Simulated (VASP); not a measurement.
Here is a VASP 6.6.1 calculation.

File POSCAR:

```
TiO2
1.0
   -2.6847585539      2.6847645963      0.0201584547
   -2.6847585539     -2.6847645963      0.0201584547
   -0.7330262145     -0.8054293789      9.6659343400
Ti O
4 8
Direct
    0.0000051149     -0.0125051149      0.8750000000
    0.5000051149      0.6374948851      0.3750000000
    0.4999948851      0.2125051149      0.1250000000
    0.9999948851      0.5625051149      0.6250000000
    0.0000008694      0.2256658261      0.0811348886
    0.5000008694      0.5756658261      0.5811348886
    0.4999991306     -0.0256658261      0.9188651114
    0.9999991306      0.6243341739      0.4188651114
    0.4999937073      0.6993395972      0.1688651114
    0.9999937073      0.0493395972      0.6688651114
    0.0000062927      0.5006604028      0.8311348886
    0.5000062927      0.1506604028      0.3311348886
```

INCAR.step1

```
SYSTEM = TiO2
PREC     = Accurate       ! precision mode
ENCUT    = 520            ! plane-wave cutoff, eV
ISMEAR   = 0              ! smearing method
SIGMA    = 0.05           ! smearing width, eV
LREAL    = .False.        ! projectors in reciprocal space
LASPH    = .True.         ! aspherical terms in the spheres
NELM     = 150            ! most SCF steps
LMAXMIX  = 4              ! l up to which the mixer works
LDAU     = .True.         ! DFT+U
LDAUTYPE = 2            
LDAUL    = 2 -1           ! shell
LDAUU    = 4 0            ! U, eV
LDAUJ    = 0 0          
NBANDS   = 60             ! bands
GGA      = PE             ! functional
ALGO     = Normal         ! electronic algorithm
EDIFF    = 1E-4           ! SCF threshold, eV
LWAVE    = .True.         ! write WAVECAR
LCHARG   = .False.        ! write CHGCAR
KPAR     = 2
```

File INCAR.step2:

```
SYSTEM = TiO2
PREC     = Accurate       ! precision mode
ENCUT    = 520            ! plane-wave cutoff, eV
EDIFF    = 1E-6           ! SCF threshold, eV
ISMEAR   = 0              ! smearing method
SIGMA    = 0.05           ! smearing width, eV
LREAL    = .False.        ! projectors in reciprocal space
LASPH    = .True.         ! aspherical terms in the spheres
NELM     = 150            ! most SCF steps
ALGO     = Normal         ! electronic algorithm
ISIF     = 2              ! what is computed and relaxed
LWAVE    = .False.        ! write WAVECAR
LCHARG   = .True.         ! write CHGCAR
LMAXMIX  = 4              ! l up to which the mixer works
LDAU     = .True.         ! DFT+U
LDAUTYPE = 2            
LDAUL    = 2 -1           ! shell
LDAUU    = 4 0            ! U, eV
LDAUJ    = 0 0          
LDAUPRINT= 1            
METAGGA  = R2SCAN         ! meta-GGA
LMIXTAU  = .True.       
LVHAR    = .True.       
NBANDS   = 60             ! bands
ISTART   = 1            
KPAR     = 2
```

File KPOINTS:

```
regular mesh
0
Gamma
  6 6 3
  0 0 0
```

Potentials or basis: VASP PAW PBE potentials, release 64 (Ti_sv, O).

Run with:

```console
$ cat potpaw_PBE.64/Ti_sv/POTCAR potpaw_PBE.64/O/POTCAR > POTCAR
$ cp INCAR.step1 INCAR
$ mpirun -np 2 vasp_std > vasp.out
$ cp INCAR.step2 INCAR
$ mpirun -np 2 vasp_std > vasp.out
```

(1) What does it give for the band gap on the k mesh?

(2) What does it give for the largest force?

(3) What does it give for the pressure?

Answers

(1) 2.98 eV (least direct gap 3.37 eV).

(2) 0.895 eV/Å.

(3) 1.1 GPa.

Caveat: the cell differs from its parent crystal (the part above a cut slid along it); the PAW data sets were made with another functional, which shifts forces and pressure a little.

Time and hardware: the r2SCAN+U single point behind this (12 atoms in its input) took 8 min of wall time on 2 MPI ranks of Intel Xeon 6975P-C (Granite Rapids). The host was shared, so the time is rough.
